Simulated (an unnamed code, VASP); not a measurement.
**Two plane-wave programs on AlN**

The input INCAR:

```
SYSTEM = AlN
PREC = Accurate
ENCUT = 600
EDIFF = 1E-7
ISMEAR = 0
SIGMA = 0.1
LREAL = .False.
LASPH = .True.
NELM = 80
ALGO = Normal
ISIF = 3
LWAVE = .False.
LCHARG = .False.
GGA = PE
IBRION = 2
NSW = 90
EDIFFG = -0.04
```

File KPOINTS:

```
Automatic mesh
0
Gamma
  6 6 6
  0 0 0
```

Contents of POSCAR:

```
AlN
1.0
    1.9196869500     -4.4807288700      0.0000000000
    1.9196869500      4.4807288700      0.0000000000
   -1.9196869500      0.0000000000      3.6673576400
Al N
3 3
Direct
    0.1272342300      0.1272342300      0.2544684600
    0.8727657700      0.8727657700      0.7455315400
    0.3541378600      0.6458621400      0.5000000000
    0.1458621400      0.8541378600      0.5000000000
    0.6458621400      0.3541378600      0.5000000000
    0.8541378600      0.1458621400      0.5000000000
```

Input for the unnamed code:

```yaml
crystal:
  lattice:
    - [1.91968695, -4.48072887, 0.0]
    - [1.91968695, 4.48072887, 0.0]
    - [-1.91968695, 0.0, 3.66735764]
  atoms:
    - { symbol: Al, position: [0.12723423, 0.12723423, 0.25446846] }
    - { symbol: Al, position: [0.87276577, 0.87276577, 0.74553154] }
    - { symbol: Al, position: [0.35413786, 0.64586214, 0.5] }
    - { symbol: "N", position: [0.14586214, 0.85413786, 0.5] }
    - { symbol: "N", position: [0.64586214, 0.35413786, 0.5] }
    - { symbol: "N", position: [0.85413786, 0.14586214, 0.5] }
basis:
  ecutwfc: 420
kpoints:
  mp_grid: { grid: [6, 6, 6] }
hamiltonian:
  xc: pbe
scf:
  occupations: { method: gaussian, width: 0.1 }
  lower_state_search: "off"
output:
  forces: true
  stress: true
  eigenvalues: true
relax:
  adjacent_minimum: "off"
  f_tol: 0.04
  max_steps: 70
  cell: { stress_tol: 0.4 }
```

Alike in both runs: task relaxation of cell and atoms; functional PBE; k mesh 6 × 6 × 6; occupations gaussian, width 0.1 eV; no spin polarisation.

```csv
,VASP,unnamed code
version,VASP 6.6.1,unnamed code
potentials or method,"VASP PAW PBE potentials, release 64 (Al, N), cutoff 600 eV","scalar-relativistic, plane waves, PAW"
valence electrons in the cell,24,24
```

|  | VASP | unnamed code | unnamed code less VASP |
| --- | --- | --- | --- |
| gap on the k mesh at the Fermi level, each at its own relaxed structure (eV) | none | none | - |
| relaxed volume (Å³/atom) | 15.65 | 16.02 | +0.363 |
| relaxed length of the cell vector where the two differ most in proportion (Å) | 5.059 | 6.451 | +1.3923 |

A gap of «none» marks a metal or a gap that the smearing closes. One of these differences is far larger than is usual between the two programs; its cause wasn't traced.

Noted on VASP's run: the volume moved by over 15 %.

How long it took:

|  | unnamed code | VASP |
| --- | --- | --- |
| wall time | 5.9 min | not given |
| run on | 1 thread | 1 core |
| processor | Arm Neoverse V1 | AMD EPYC 9R45 (Zen 5) |
| launch command | `dft run input.yaml --threads 1 --pin off --max-ram 2560MiB --backend cpu --events-out ev --progress --plain --runs-dir out` | `mpirun -np 1 vasp_std > vasp.out` |

Each run was timed once on a shared host, so it is rough. The unnamed code's time covers its whole relaxation, of 31 steps. The unnamed code was a development build. These times show the scale of the cost.
